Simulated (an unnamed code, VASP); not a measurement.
# Two plane-wave programs on Pt

File INCAR:

```
SYSTEM = Pt
ALGO = Normal ; EDIFF = 1E-7
EDIFFG = -0.04 ; ENCUT = 600
GGA = PE ; IBRION = 2
ISIF = 3 ; ISMEAR = 0
LASPH = .True. ; LCHARG = .False.
LREAL = .False. ; LWAVE = .False.
NELM = 80 ; NSW = 90
PREC = Accurate ; SIGMA = 0.1
```

The input KPOINTS:

```
k-points
0
Gamma
  6 6 8
  0 0 0
```

The input POSCAR:

```
Pt
1.0
    2.5343449900      0.0000000000      0.0000000000
    0.0000000000      2.5343449900      0.0000000000
    0.0000000000      0.0000000000      2.3485889200
Pt
1
Direct
    0.0000000000      0.0000000000      0.0000000000
```

Input for the unnamed code:

```yaml
crystal:
  lattice:
    - [2.53434499, 0.0, 0.0]
    - [0.0, 2.53434499, 0.0]
    - [0.0, 0.0, 2.34858892]
  atoms:
    - { symbol: Pt, position: [0.0, 0.0, 0.0] }
basis:
  ecutwfc: 420
kpoints:
  mp_grid: { grid: [6, 6, 8] }
hamiltonian:
  xc: pbe
scf:
  occupations: { method: gaussian, width: 0.1 }
  lower_state_search: "off"
output:
  forces: true
  stress: true
  eigenvalues: true
relax:
  adjacent_minimum: "off"
  f_tol: 0.04
  max_steps: 70
  cell: { stress_tol: 0.4 }
```

Alike in both runs: task relaxation of cell and atoms; functional PBE; k mesh 6 × 6 × 8; occupations gaussian, width 0.1 eV; no spin polarisation.

```csv
,VASP,unnamed code
version,VASP 6.6.1,unnamed code
potentials or method,"VASP PAW PBE potentials, release 64 (Pt), cutoff 600 eV","scalar-relativistic, plane waves, PAW"
valence electrons in the cell,10,18
```

VASP gave:

```
gap on the k mesh at the Fermi level, each at its own relaxed structure (eV) : none
relaxed volume (Å³/atom)                                                     : 18.10
relaxed cell length with the largest relative difference (Å)                 : 2.632
```

Q: Which values does the unnamed code return?

A: gap on the k mesh at the Fermi level, each at its own relaxed structure (eV): none; relaxed volume (Å³/atom): 18.14; relaxed cell length with the largest relative difference (Å): 2.634.

A gap of «none» marks a metal or a gap that the smearing closes. VASP's potentials hold 10 valence electrons a cell and the unnamed code's 18, so a difference there can come from the potentials and not from the codes.

The k mesh is coarse, so the values compare programs but aren't converged. Spin-orbit coupling is off throughout. Noted on VASP's run: the volume moved by over 15 %.

Time and hardware:

|  | unnamed code | VASP |
| --- | --- | --- |
| wall time | 14 s | not given |
| run on | 1 thread | 1 core |
| processor | Intel Xeon at 2.5 GHz (Skylake/Cascade Lake) | AMD EPYC 7R13 |
| launch command | `dft run input.yaml --threads 1 --pin off --max-ram 2560MiB --backend cpu --events-out ev --progress --plain --runs-dir out` | `mpirun -np 1 vasp_std > vasp.out` |

Each run was timed once on a shared host, so it is rough. The unnamed code's time covers its whole relaxation, of 8 steps. The unnamed code was a development build. These times show the scale of the cost.
